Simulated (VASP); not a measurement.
Wanted: the native input for a VASP 6.6.1 run.

| Property | Result |
| --- | --- |
| Task | single point |
| Functional | PBE |
| Potentials or basis | VASP PAW PBE potentials, release 64 (Al, H) |
| Cutoff | 500 eV |
| k mesh | 6 × 6 × 14 |
| Occupations | gaussian, width 0.1 eV |
| Spin | no spin polarisation |
| Dipole correction | no |
| Further INCAR settings | ALGO = Normal; EDIFF = 1e-06; NBANDS = 14 |

The structure of AlH2 lies in POSCAR:

```
AlH2
1.0
    5.9338590187      0.0000000000      0.0000000000
   -2.9669295093      5.1388726527      0.0000000000
    0.0000000000      0.0000000000      2.6964079367
Al H
2 4
Direct
    0.3333333333      0.6666666667      0.0000000000
    0.6666666667      0.3333333333      0.0000000000
    0.5000000000      0.0000000000      0.0000000000
    0.0000000000      0.5000000000      0.0000000000
    0.5000000000      0.5000000000      0.0000000000
    0.0000000000      0.0000000000      0.5000000000
```

The cell was generated, and may not be a known phase.

The input as run:

INCAR

```
PREC = Accurate ; ENCUT = 500
EDIFF = 1E-6 ; ISMEAR = 0
SIGMA = 0.1 ; LREAL = F
LASPH = T ; NELM = 120
ALGO = Normal ; ISIF = 2
LWAVE = F ; LCHARG = T
GGA = PE ; LELF = T
LVHAR = T ; NBANDS = 14
GGA_COMPAT = F
```

KPOINTS

```
regular mesh
0
Gamma
  6 6 14
```

Potentials or basis: VASP PAW PBE potentials, release 64 (Al, H).

Launch:

```bash
$ cat potpaw_PBE.64/Al/POTCAR potpaw_PBE.64/H/POTCAR > POTCAR
$ mpirun -np 1 vasp_std > vasp.out
```

Results of the run:

```
Pressure               : -0.2 GPa
Band gap on the k mesh : zero (bands 5 and 6 overlap by 0.83 eV)
```

Wall time 70 s on 1 thread of Intel Xeon 8481C, on a shared host, peak memory 0.22 GiB.
